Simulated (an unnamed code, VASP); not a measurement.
Mn3Si: VASP beside the unnamed code

```
CELL_PARAMETERS angstrom
0.00000 2.82113 2.82113
2.82113 0.00000 2.82113
2.82113 2.82113 0.00000
ATOMIC_POSITIONS crystal
Mn 0.50000 0.50000 0.50000
Mn 0.25000 0.25000 0.25000
Mn 0.75000 0.75000 0.75000
Si 0.00000 0.00000 0.00000
```

Alike in both runs: task single point; functional r2SCAN; k mesh 14 × 14 × 14; occupations gaussian, width 0.1 eV; collinear spin.

```csv
,VASP,unnamed code
version,VASP 6.6.1,unnamed code
potentials or method,"VASP PAW PBE potentials, release 64 (Mn_pv, Si)","scalar-relativistic, plane waves, PAW"
plane-wave cutoff (eV),520,500
valence electrons in the cell,43,49
```

VASP gave:

- gap on the k mesh at the Fermi level (eV): none
- pressure (GPa): 0.6
- net moment per atom (μB): 0.25
- size of the moment on the site where the two differ most (μB): 3.18

**Question.** Estimate the unnamed code's values.

**Answer.** gap on the k mesh at the Fermi level (eV): none; pressure (GPa): 0.3; net moment per atom (μB): 0.25; size of the moment on the site where the two differ most (μB): 3.08.

VASP's potentials were made for PBE, not for r2SCAN. Site moments also hang on the region over which each program counts them. A gap of «none» marks a metal or a gap that the smearing closes. VASP's potentials hold 43 valence electrons a cell and the unnamed code's 49, so a difference there can come from the potentials and not from the codes. The unnamed code's warnings: moment headroom below auto, stability check not made.

How long it took:

|  | VASP | unnamed code |
| --- | --- | --- |
| wall time | not given | 197 s |
| run on | 1 core | 1 thread |
| processor | AMD EPYC 7R13 | Arm Neoverse V1 |
| launch command | `mpirun -np 1 vasp_std > vasp.out` | `dft run input.yaml --threads 1 --pin off --max-ram 2560MiB --backend cpu --events-out ev --progress --plain --runs-dir out` |

Each run was timed once on a shared host, so it is rough. A time includes anything else that the run computed. The unnamed code was a development build.
